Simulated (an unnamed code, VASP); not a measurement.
## NaW: VASP beside the unnamed code

```
CELL_PARAMETERS angstrom
0.00000 2.65766 2.65766
2.65766 0.00000 2.65766
2.65766 2.65766 0.00000
ATOMIC_POSITIONS crystal
Na 0.00000 0.00000 0.00000
W 0.50000 0.50000 0.50000
```

Alike in both runs: task single point; functional PBE; k mesh 6 × 6 × 6; no spin polarisation.

```csv
,VASP,unnamed code
version,VASP 6.6.1,unnamed code
potentials or method,"VASP PAW PBE potentials, release 64 (Na_pv, W_sv), cutoff 500 eV",PAW plane waves
occupations,"methfessel-paxton of order 1, width 0.1933 eV","cold, width 0.1933 eV"
valence electrons in the cell,21,23
```

```csv
,VASP,unnamed code,unnamed code less VASP
gap on the k mesh at the Fermi level (eV),none,none,-
pressure (GPa),3.9,3.9,-0.09
```

A gap of «none» marks a metal or a gap that the smearing closes. VASP's potentials hold 21 valence electrons a cell and the unnamed code's 23, so a difference there can come from the potentials and not from the codes.

Spin-orbit coupling is off throughout.

Time and hardware:

|  | VASP | unnamed code |
| --- | --- | --- |
| wall time | not given | 1 s |
| run on | 1 core | 1 thread |
| processor | Intel Xeon 6975P-C (Granite Rapids) | AMD EPYC 7R13 (Zen 3) |
| launch command | `mpirun -np 1 vasp_std > vasp.out` | `dft run input.yaml --threads 1 --pin off --max-ram 2560MiB --backend cpu --events-out ev --progress --plain --runs-dir out` |

Each run was timed once on a shared host, so it is rough. A run may also have computed things that aren't shown. The unnamed code was a development build.
